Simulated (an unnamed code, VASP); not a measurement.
## Two plane-wave programs on Si24H8F

```
Si H F
1.0
     7.68059    7.68059    0.00000
    -7.68059    7.68059    0.00000
     0.00000    0.00000   23.42765
Si H F
48 16 2
Cartesian
  3.0810 7.6580 9.5307
  1.0821 11.5213 9.6154
  -6.7824 7.7071 9.5751
  0.8982 3.8295 10.0808
  3.3159 11.5473 10.3301
  -4.4143 7.6922 9.9320
  3.3138 3.7987 10.4285
  0.8195 7.6613 9.7769
  3.7676 9.7593 8.8285
  0.0309 13.4319 8.7823
  0.0719 2.0112 8.7906
  0.0872 5.6846 8.8302
  -3.9175 5.6772 8.8422
  -3.9368 9.7262 8.8694
  3.7518 5.5424 8.8761
  0.0545 9.5899 8.7886
  -1.9302 1.9475 7.5556
  -5.7104 5.7969 7.3331
  1.9592 1.9122 7.3574
  1.9281 5.7433 7.3775
  -1.9198 5.7376 7.5870
  -1.9651 9.6232 7.5743
  5.7025 5.7290 7.5543
  1.9455 9.6016 7.3349
  5.7373 7.6787 6.1975
  1.9337 11.5412 6.0300
  -5.7713 7.7015 6.0175
  1.9321 3.8309 6.0348
  -1.9056 3.8493 6.1568
  -1.9293 7.6786 6.2079
  -1.9075 11.5126 6.1540
  1.8997 7.6588 6.0517
  3.8462 7.6793 4.7552
  -0.0120 11.5230 4.7385
  -0.0493 0.0005 4.7531
  -0.0103 3.8399 4.7394
  -3.8032 3.8461 4.7357
  -3.8133 7.6808 4.7489
  3.8721 3.8349 4.7353
  -0.0429 7.6788 4.7583
  3.8403 9.6007 3.4089
  0.0000 13.4410 3.4089
  0.0000 1.9201 3.4089
  0.0000 5.7604 3.4089
  -3.8403 5.7604 3.4089
  -3.8403 9.6007 3.4089
  3.8403 5.7604 3.4089
  0.0000 9.6007 3.4089
  5.0174 9.6007 2.5000
  2.6632 9.6007 2.5000
  1.1771 13.4410 2.5000
  -1.1771 13.4410 2.5000
  1.1771 1.9201 2.5000
  -1.1771 1.9201 2.5000
  1.1771 5.7604 2.5000
  -1.1771 5.7604 2.5000
  -2.6632 5.7604 2.5000
  -5.0174 5.7604 2.5000
  -2.6632 9.6007 2.5000
  -5.0174 9.6007 2.5000
  5.0174 5.7604 2.5000
  2.6632 5.7604 2.5000
  1.1771 9.6007 2.5000
  -1.1771 9.6007 2.5000
  -4.0092 7.6700 11.5088
  0.1601 3.7954 11.5404
```

Alike in both runs: task single point; functional PBE; dispersion D4; k mesh 1 × 1 × 1; occupations gaussian, width 0.03 eV; no spin polarisation.

|  | VASP | unnamed code |
| --- | --- | --- |
| version | VASP 6.6.1 | unnamed code |
| potentials or method | VASP PAW PBE potentials, release 64 (Si, H, F) | scalar-relativistic, plane waves, PAW |
| plane-wave cutoff (eV) | 520 | 420 |
| valence electrons in the cell | 222 | 222 |

The unnamed code gave:

```
rms of the force components (eV/Å) : 0.093
```

What did VASP give for the same quantities?

rms of the force components (eV/Å): 0.099.

Atom by atom the forces differ by 0.029 eV/Å (rms over components).

The k mesh is coarse, so the values compare programs but aren't converged.

Cost of the runs:

|  | VASP | unnamed code |
| --- | --- | --- |
| wall time | not given | 7 s |
| run on | 1 core | 4 threads |
| processor | virtual AMD Turin | AMD EPYC 7R13 (Zen 3) |
| GPUs | none | 1 NVIDIA H100 GPU |
| launch command | `mpirun -np 1 vasp_gam > vasp.out` | not recorded |

Each run was timed once on a host shared with other jobs, which can slow it. A run may also have computed things that aren't shown. The unnamed code was a development build.
